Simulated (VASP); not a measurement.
# Hf4C (P4/mmm) in VASP: relaxation of cell and atoms with PBE

Aim: the relaxation of cell and atoms of Hf4C with PBE.

Everything below comes from runs of VASP 6.6.1. Logs are shortened: lines on timing, memory, paths and dates and some standing lists are left out, and cuts for length are marked.

### Step 1. The cell of the first run

It takes space group P4/mmm (No. 123, tetragonal). Conventional cell: a = 3.285 Å, b = 3.285 Å, c = 8.718 Å, α = 90.00°, β = 90.00°, γ = 90.00°. Hf (site symmetry 4/mmm) has 12 Hf at 3.13 to 3.28 Å within 4.1 Å. Within 3.1 Å of Hf (site symmetry 4/mmm) lie 4 C at 2.32 Å. Within 3.0 Å of Hf (site symmetry 4mm) lie 1 C at 2.26 Å. Within 3.0 Å of C (site symmetry 4/mmm) lie 6 Hf at 2.26 to 2.32 Å.

The cell was generated, and may not be a known phase.

### Step 2. Relaxation of cell and atoms, PBE

Contents of INCAR:

```
SYSTEM = Hf4C
PREC     = Accurate       ! precision mode
ENCUT    = 600            ! plane-wave cutoff, eV
EDIFF    = 1E-6           ! SCF threshold, eV
ISMEAR   = 0              ! smearing method
SIGMA    = 0.1            ! smearing width, eV
LREAL    = .False.        ! projectors in reciprocal space
LASPH    = .True.         ! aspherical terms in the spheres
NELM     = 80             ! most SCF steps
ALGO     = Normal         ! electronic algorithm
ISIF     = 3              ! what is computed and relaxed
LWAVE    = .False.        ! write WAVECAR
LCHARG   = .False.        ! write CHGCAR
GGA      = PE             ! functional
IBRION   = 2              ! ionic algorithm
NSW      = 100            ! ionic steps
EDIFFG   = -0.01          ! ionic threshold
```

Contents of KPOINTS:

```
regular mesh
0
Gamma
  10 10 4
  0 0 0
```

Contents of POSCAR:

```
Hf4C
1.0
    3.2848832033      0.0000000000      0.0000000000
    0.0000000000      3.2848832033      0.0000000000
    0.0000000000      0.0000000000      8.7180360561
Hf C
4 1
Direct
    0.5000000000      0.5000000000      0.5000000000
    0.5000000000      0.5000000000      0.0000000000
    0.0000000000      0.0000000000      0.7403503017
    0.0000000000      0.0000000000      0.2596496983
    0.0000000000      0.0000000000      0.0000000000
```

Potentials or basis: VASP PAW PBE potentials, release 64 (Hf_pv, C).

Command:

```
$ cat potpaw_PBE.64/Hf_pv/POTCAR potpaw_PBE.64/C/POTCAR > POTCAR
$ mpirun -np 1 vasp_std > vasp.out
```

OUTCAR:

```text
SYSTEM = Hf4C
   PREC = Accurate
   ENCUT = 600
   EDIFF = 1E-6
   ISMEAR = 0
   LREAL = .False.
   LASPH = .True.
   NELM = 80
   ISIF = 3
   GGA = PE
   IBRION = 2
   NSW = 100
   EDIFFG = -0.01

 ion  position               nearest neighbor table
   1  0.500  0.500  0.500-   3 3.13   4 3.13   3 3.13   4 3.13   3 3.13   4 3.13   3 3.13   4 3.13

   2  0.500  0.500  0.000-   5 2.32   5 2.32   5 2.32   5 2.32   4 3.24   4 3.24   3 3.24   4 3.24
                             3 3.24   3 3.24   4 3.24   3 3.24
   3  0.000  0.000  0.740-   5 2.26   1 3.13   1 3.13   1 3.13   1 3.13   2 3.24   2 3.24   2 3.24
                             2 3.24
   4  0.000  0.000  0.260-   5 2.26   1 3.13   1 3.13   1 3.13   1 3.13   2 3.24   2 3.24   2 3.24
                             2 3.24
   5  0.000  0.000  0.000-   3 2.26   4 2.26   2 2.32   2 2.32   2 2.32   2 2.32

  LATTYP: Found a simple tetragonal cell.
 ALAT       =     3.2848832033
 C/A-ratio  =     2.6539866158

  Lattice vectors:

 A1 = (   3.2848832033,   0.0000000000,   0.0000000000)
 A2 = (   0.0000000000,   3.2848832033,   0.0000000000)
 A3 = (   0.0000000000,   0.0000000000,   8.7180360561)

Analysis of symmetry for initial positions (statically):
=====================================================================
 Subroutine PRICEL returns:
 Original cell was already a primitive cell.

 Routine SETGRP: Setting up the symmetry group for a
 simple tetragonal supercell.

 Subroutine GETGRP returns: Found 16 space group operations
 (whereof 16 operations were pure point group operations)
 out of a pool of 16 trial point group operations.

The static configuration has the point symmetry D_4h.

Analysis of symmetry for dynamics (positions and initial velocities):
=====================================================================
 Subroutine PRICEL returns:
 Original cell was already a primitive cell.

 Routine SETGRP: Setting up the symmetry group for a
 simple tetragonal supercell.

 Subroutine GETGRP returns: Found 16 space group operations
 (whereof 16 operations were pure point group operations)
 out of a pool of 16 trial point group operations.

The dynamic configuration has the point symmetry D_4h.

 Subroutine INISYM returns: Found 16 space group operations
 (whereof 16 operations are pure point group operations),
 and found     1 'primitive' translations

----------------------------------------------------------------------------------------

                                     Primitive cell

  volume of cell :      94.0716

  direct lattice vectors                    reciprocal lattice vectors
     3.284883203  0.000000000  0.000000000     0.304424827  0.000000000  0.000000000
     0.000000000  3.284883203  0.000000000     0.000000000  0.304424827  0.000000000
     0.000000000  0.000000000  8.718036056     0.000000000  0.000000000  0.114704733

  length of vectors
     3.284883203  3.284883203  8.718036056     0.304424827  0.304424827  0.114704733

  position of ions in fractional coordinates (direct lattice)
     0.500000000  0.500000000  0.500000000
     0.500000000  0.500000000  0.000000000
     0.000000000  0.000000000  0.740350302
     0.000000000  0.000000000  0.259649698
     0.000000000  0.000000000  0.000000000

  ion indices of the primitive-cell ions
   primitive index   ion index
                 1           1
                 2           2
                 3           3
                 4           4
                 5           5

----------------------------------------------------------------------------------------

 KPOINTS: regular mesh

Automatic generation of k-mesh.
 Grid dimensions read from file:
 generate k-points for:   10   10    4

 Generating k-lattice:

  Cartesian coordinates                     Fractional coordinates (reciprocal lattice)
     0.030442483  0.000000000  0.000000000     0.100000000  0.000000000  0.000000000
     0.000000000  0.030442483  0.000000000     0.000000000  0.100000000  0.000000000
     0.000000000  0.000000000  0.028676183     0.000000000  0.000000000  0.250000000

  Length of vectors
     0.030442483  0.030442483  0.028676183

  Shift w.r.t. Gamma in fractional coordinates (k-lattice)
     0.000000000  0.000000000  0.000000000

 Subroutine IBZKPT returns following result:
 ===========================================

 Found     63 irreducible k-points:

 Following reciprocal coordinates:
            Coordinates               Weight
  0.000000  0.000000  0.000000      1.000000
  0.100000  0.000000  0.000000      4.000000
  0.200000  0.000000  0.000000      4.000000
  0.300000  0.000000  0.000000      4.000000
  0.400000  0.000000  0.000000      4.000000
  0.500000  0.000000  0.000000      2.000000
[... 16 lines left out ...]
  0.100000  0.000000  0.250000      8.000000
  0.200000  0.000000  0.250000      8.000000
 [... further k-points ...]
   k-points           NKPTS =     63   k-points in BZ     NKDIM =     63   number of bands    NBANDS=     26
   number of dos      NEDOS =    301   number of ions     NIONS =      5
   total plane-waves  NPLWV =  54880
   dimension x,y,z NGX =    28 NGY =   28 NGZ =   70
   dimension x,y,z NGXF=    56 NGYF=   56 NGZF=  140
   ions per type =               4   1
   NGX,Y,Z   is equivalent  to a cutoff of  14.17, 14.17, 13.35 a.u.
   NGXF,Y,Z  is equivalent  to a cutoff of  28.34, 28.34, 26.70 a.u.
 SYSTEM =  Hf4C
   PREC   = accura    normal or accurate (medium, high low for compatibility)
   ISTART =      0    job   : 0-new  1-cont  2-samecut
   ICHARG =      2    charge: 1-file 2-atom 10-const
   ISPIN  =      1    spin polarized calculation?
   LNONCOLLINEAR =      F non collinear calculations
   LSORBIT =      F    spin-orbit coupling
   LASPH  =      T    aspherical Exc in radial PAW
   ENCUT  =  600.0 eV  44.10 Ry    6.64 a.u.   6.56  6.56 17.41*2*pi/ulx,y,z
   NELM   =     80;   NELMIN=  2; NELMDL= -5     # of ELM steps
   EDIFF  = 0.1E-05   stopping-criterion for ELM
   LREAL  =      F    real-space projection
   EDIFFG = -.1E-01   stopping-criterion for IOM
   NSW    =    100    number of steps for IOM
   IBRION =      2    ionic relax: 0-MD 1-quasi-New 2-CG
   NFREE  =      1    steps in history (QN), initial steepest desc. (CG)
   ISIF   =      3    stress and relaxation
   ISYM   =      2    0-nonsym 1-usesym 2-fastsym
   POTIM  = 0.5000    time-step for ionic-motion
   TEBEG  =    0.0;   TEEND  =   0.0 temperature during run
   PSTRESS=    0.0 pullay stress
   NELECT =      44.0000    total number of electrons
   NUPDOWN=      -1.0000    fix difference up-down
   EMIN   =  10.00;   EMAX   =-10.00  energy-range for DOS
   EFERMI =   0.00;   METHOD = LEGACY
   ISMEAR =     0;   SIGMA  =   0.10  broadening in eV -4-tet -1-fermi 0-gaus
   EFERMI_NEDOS =   21; number of points for ismear=-14 and -15
   IALGO  =     38    algorithm
   IMIX   =      4    mixing-type and parameters
     AMIX     =   0.40;   BMIX     =  1.00
     AMIX_MAG =   1.60;   BMIX_MAG =  1.00
  volume/ion in A,a.u.               =      18.81       126.97
  Fermi-wavevector in a.u.,A,eV,Ry     =   1.270787  2.401440 21.972055  1.614900
  Thomas-Fermi vector in A             =   2.403756
   LORBIT       =      0    0 simple, 1 ext, 2 COOP (PROOUT), +10 PAW based schemes
   GGA     = PE    functional components
   LHFCALC =     F    Hartree Fock is set to
   AEXX    =    0.0000 exact exchange contribution
   IVDW    =     0    specifies the selected vdW correction
   LEPSILON=     F    determine dielectric tensor
   LRPA    =     F    only Hartree local field effects (RPA)
 conjugate gradient relaxation of ions
 non-spin polarized calculation
 Gauss-broadening in eV      SIGMA  =   0.10
  energy-cutoff  :      600.00
  volume of cell :       94.07
 maximum number of plane-waves:      3186
 NGX is ok and might be reduce to    28

--------------------------------------- Ionic step        1  -------------------------------------------

 number of electron      43.9999999 magnetization

 Free energy of the ion-electron system (eV)
  ---------------------------------------------------
  ext. energy  EPLUGINS =         0.00000000
  ---------------------------------------------------
  free energy    TOTEN  =       -50.49569130 eV

  energy without entropy =      -50.47394727  energy(sigma->0) =      -50.48481928

------------------------ aborting loop because EDIFF is reached ----------------------------------------

  FORCE on cell =-STRESS in cart. coord.  units (eV):
  Direction    XX          YY          ZZ          XY          YZ          ZX
  --------------------------------------------------------------------------------------
  -------------------------------------------------------------------------------------
  Total       -0.4373451     -0.4373451      0.0145125      0.0000000      0.0000000      0.0000000
  in kB       -7.4486286     -7.4486286      0.2471685      0.0000000      0.0000000      0.0000000
  external PRESSURE =      -4.8833629 kB  Pullay stress =       0.0000000 kB
[... 219 lines left out ...]
  energy  without entropy=      -50.4772549650  energy(sigma->0) =      -50.48808255

--------------------------------------- Ionic step        7  -------------------------------------------

 number of electron      44.0000002 magnetization

 Free energy of the ion-electron system (eV)
  ---------------------------------------------------
  ext. energy  EPLUGINS =         0.00000000
  ---------------------------------------------------
  free energy    TOTEN  =       -50.49894865 eV

  energy without entropy =      -50.47735353  energy(sigma->0) =      -50.48815109

 E-fermi :   4.9276     XC(G=0): -11.4808

 val. band max:        4.9145193253   @ k =   0.4000   0.0000   0.0000
 cond. band min:       4.9276991935   @ k =   0.5000   0.2000   0.0000
 fundamental gap:      0.0131798682
 Fermi energy:         4.9275891424

 k-point     1 :       0.0000    0.0000    0.0000
  band No.  band energies     occupation
      1     -25.6838      2.00000
      2     -25.3815      2.00000
      3     -25.3495      2.00000
      4     -25.3197      2.00000
      5     -25.3197      2.00000
      6     -25.1670      2.00000
[... 685 lines left out ...]
     25       6.5094      0.00000
     26       6.8367      0.00000

 [... further k-points ...]
[... 5 lines left out ...]
  --------------------------------------------------------------------------------------
  -------------------------------------------------------------------------------------
  Total       -0.0085985     -0.0085985     -0.0023033      0.0000000      0.0000000     -0.0000000
  in kB       -0.1471465     -0.1471465     -0.0394156      0.0000000      0.0000000     -0.0000000
  external PRESSURE =      -0.1112362 kB  Pullay stress =       0.0000000 kB
[... 20 lines left out ...]
  FREE ENERGIE OF THE ION-ELECTRON SYSTEM (eV)
  ---------------------------------------------------
  free  energy   TOTEN  =       -50.4989486510 eV

  energy  without entropy=      -50.4773535348  energy(sigma->0) =      -50.48815109

 reached required accuracy - stopping structural energy minimisation
```

Wall time 5.6 min (1 thread of Intel Xeon 6975P-C (Granite Rapids), shared host); peak memory 0.34 GiB.

What came out:

* Free energy: -50.4989 eV
* Relaxed volume: 18.72 Å³/atom
* Relaxed cell: a = 3.277 Å, b = 3.277 Å, c = 8.720 Å, α = 90.00°, β = 90.00°, γ = 90.00°
* Space group after relaxing (to 0.1 Å): P4/mmm (No. 123)
* Energy gained by relaxing: 0.7 meV/atom
* Ionic steps: 7
* Pressure after relaxing: 0.0 GPa
* Band gap on the k mesh: zero (bands 22 and 23 overlap by 1.82 eV)

Forces in eV/Å, atoms in the order of the input:
```
Hf   0.000  0.000  0.000
Hf   0.000  0.000  0.000
Hf   0.000  0.000 -0.003
Hf   0.000  0.000  0.003
C    0.000  0.000  0.000
```

Step by step:
| step | energy change (eV) | largest force (eV/Å) | pressure (GPa) | volume (Å³) |
| --- | --- | --- | --- | --- |
| 1 | 0.0000 | 0.1614 | -0.49 | 94.07 |
| 2 | -0.0023 | 0.0739 | 0.56 | 93.29 |
| 3 | -0.0025 | 0.0915 | 0.35 | 93.45 |
| 4 | -0.0030 | 0.0154 | -0.18 | 93.73 |
| 5 | -0.0031 | 0.0172 | -0.02 | 93.65 |
| 6 | -0.0032 | 0.0104 | -0.02 | 93.64 |
| 7 | -0.0033 | 0.0026 | -0.01 | 93.62 |

Final structure:
```
CELL_PARAMETERS angstrom
3.27667 0.00000 0.00000
0.00000 3.27667 0.00000
0.00000 0.00000 8.72005
ATOMIC_POSITIONS crystal
Hf 0.50000 0.50000 0.50000
Hf 0.50000 0.50000 0.00000
Hf 0.00000 0.00000 0.73884
Hf 0.00000 0.00000 0.26116
C 0.00000 0.00000 0.00000
```

Levels at points of the mesh, in eV from the Fermi level:
```csv
k point,band 19,band 20,band 21,band 22,band 23,band 24,band 25,band 26
"(0.00, 0.00, 0.00)",-0.69,-0.42,-0.42,-0.41,1.24,1.24,1.59,1.96
"(0.50, 0.00, 0.00)",-1.76,-0.71,-0.10,0.27,0.68,0.94,1.07,1.39
"(0.50, 0.50, 0.00)",-1.86,-1.86,-1.35,-0.40,-0.40,0.79,0.79,2.78
"(0.00, 0.00, 0.50)",-1.61,-0.46,-0.46,0.71,1.34,1.64,1.64,2.04
"(0.50, 0.00, 0.50)",-1.06,-0.46,-0.28,0.00,0.74,1.19,1.27,1.32
"(0.50, 0.50, 0.50)",-1.51,-1.51,-0.92,-0.89,-0.89,1.12,1.12,4.30
```

Caveat: spin-orbit coupling is left out, which moves the levels of the heavy elements.
